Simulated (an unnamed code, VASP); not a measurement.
# Two plane-wave programs on Cd3C2

```xyz
5
Lattice="3.9776 0.0000 0.0000 -1.9888 3.4447 0.0000 0.0000 0.0000 6.1884" Properties=species:S:1:pos:R:3 pbc="T T T"
Cd    0.0000    0.0000    0.0000
Cd    0.0000    2.2964    3.9915
Cd    1.9888    1.1482    2.1969
C     0.0000    2.2964    1.5162
C     1.9888    1.1482    4.6723
```

Alike in both runs: task relaxation of cell and atoms; functional r2SCAN; k mesh 6 × 6 × 4; occupations gaussian, width 0.1 eV; no spin polarisation.

```csv
,VASP,unnamed code
version,VASP 6.6.1,unnamed code
potentials or method,"VASP PAW PBE potentials, release 64 (Cd, C)","scalar-relativistic, plane waves, PAW"
plane-wave cutoff (eV),600,500
valence electrons in the cell,44,68
```

The unnamed code gave:

- gap on the k mesh at the Fermi level, each at its own relaxed structure (eV): none
- relaxed volume (Å³/atom): 15.77
- relaxed length of the cell vector where the two differ most in proportion (Å): 6.003

Estimate VASP's values.

gap on the k mesh at the Fermi level, each at its own relaxed structure (eV): none; relaxed volume (Å³/atom): 15.87; relaxed length of the cell vector where the two differ most in proportion (Å): 6.036.

VASP's potentials were made for PBE, not for r2SCAN. A gap of «none» marks a metal or a gap that the smearing closes. VASP's potentials hold 44 valence electrons a cell and the unnamed code's 68, so a difference there can come from the potentials and not from the codes.
